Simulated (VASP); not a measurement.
MnO: single point with r2SCAN-based global hybrid with 10 % exact exchange

Crystal: MnO.

```
Mn O
1.0
     0.00000    2.22391    2.22391
     2.22391    0.00000    2.22391
     2.22391    2.22391    0.00000
Mn O
1 1
Direct
  0.00000 0.00000 0.00000
  0.50000 0.50000 0.50000
```

- Program: VASP 6.6.1
- Task: single point
- Functional: r2SCAN-based global hybrid with 10 % exact exchange
- Potentials or basis: VASP PAW PBE potentials, release 64 (Mn_pv, O)
- Cutoff: 520 eV
- k mesh: 6 × 6 × 6
- Occupations: fermi-dirac, width 0.05 eV
- Spin: collinear spin, ferromagnetic start
- Starting moments: [4.0, 0.0] μB
- Dipole correction: no
- Grid for exact exchange (PRECFOCK): Normal
- Share of exact exchange: 0.1
- Further INCAR settings: ALGO = Normal; EDIFF = 1e-06; NBANDS = 20

The pressure is -0.1 GPa. The band gap on the k mesh is 0.93 eV (least direct gap 3.92 eV), the net moment is 5.00 μB per cell and the site moments are Mn +4.57; O +0.22 μB. The valence electrons inside the program's atomic spheres are Mn 11.33; O 5.04.

Levels at points of the mesh, in eV from the valence-band top:
Spin up:
| k point | band 9 | band 10 | band 11 | band 12 | band 13 | band 14 | band 15 | band 16 |
| --- | --- | --- | --- | --- | --- | --- | --- | --- |
| (0.00, 0.00, 0.00) | -3.62 | -3.62 | -3.33 | -3.33 | 0.93 | 15.79 | 18.18 | 18.18 |
| (0.50, 0.00, 0.00) | -2.91 | -2.31 | 0.00 | 0.00 | 5.10 | 9.67 | 13.79 | 13.79 |
| (0.50, 0.50, 0.00) | -2.93 | -2.65 | -2.65 | -2.55 | 6.71 | 9.79 | 11.95 | 15.86 |
Spin down:
```
           k point  band 5  band 6  band 7  band 8  band 9  band 10
(0.00, 0.00, 0.00)   -2.99   -2.99   -2.99    2.68    3.46     3.46
(0.50, 0.00, 0.00)   -7.22   -4.45   -4.45    4.77    4.96     4.96
(0.50, 0.50, 0.00)   -6.31   -4.07   -4.07    1.52    4.90     5.07
```

Run time: 50 min on 4 MPI ranks on Oxide Virtual Turin-like Processor, on a shared host, peak memory 0.14 GiB a rank.

Caveat: the PAW data sets were made with another functional, which shifts forces and pressure a little; a cell with one magnetic atom can't hold antiferromagnetic order, which such compounds often take. A k mesh can miss the band edges.
